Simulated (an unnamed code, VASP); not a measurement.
# One calculation of WC, two programs

```xyz
2
Lattice="0.0000 2.1899 2.1899 2.1899 0.0000 2.1899 2.1899 2.1899 0.0000" Properties=species:S:1:pos:R:3 pbc="T T T"
W     2.1899    2.1899    2.1899
C     0.0000    0.0000    0.0000
```

Change from the starting cell: species swapped into the ZrP type (Fm-3m, No. 225).

Alike in both runs: functional PBE; k mesh 7 × 7 × 7; occupations gaussian, width 0.2 eV; no spin polarisation.

The unnamed code relaxed the structure, and its values are those at the end. VASP's run is a single point on that final structure, the one shown.

```csv
,VASP,unnamed code
version,VASP 6.6.1,unnamed code
potentials or method,"VASP PAW PBE potentials, release 64 (W_sv, C), cutoff 600 eV","scalar-relativistic, plane waves, PAW"
valence electrons in the cell,18,18
```

```tsv
	VASP	unnamed code	unnamed code less VASP
gap on the k mesh at the Fermi level (eV)	none	none	-
pressure (GPa)	0.7	-0.1	-0.83
```

A gap of «none» marks a metal or a gap that the smearing closes. With one functional, cell and mesh, what is left measures potentials, basis and numerics.

Spin-orbit coupling is off throughout.

How long it took:

|  | unnamed code | VASP |
| --- | --- | --- |
| wall time | 4.1 s | not given |
| run on | 1 thread | 1 core |
| processor | Arm Neoverse V2 | Intel Xeon Platinum 8488C (Sapphire Rapids) |
| launch command | `dft run input.yaml --threads 1 --pin off --max-ram 2560MiB --backend cpu --events-out ev --progress --plain --runs-dir out` | `mpirun -np 1 vasp_std > vasp.out` |

Each run was timed once on a shared host, so it is rough. The unnamed code's time covers its whole relaxation, of 6 steps. The unnamed code was a development build.
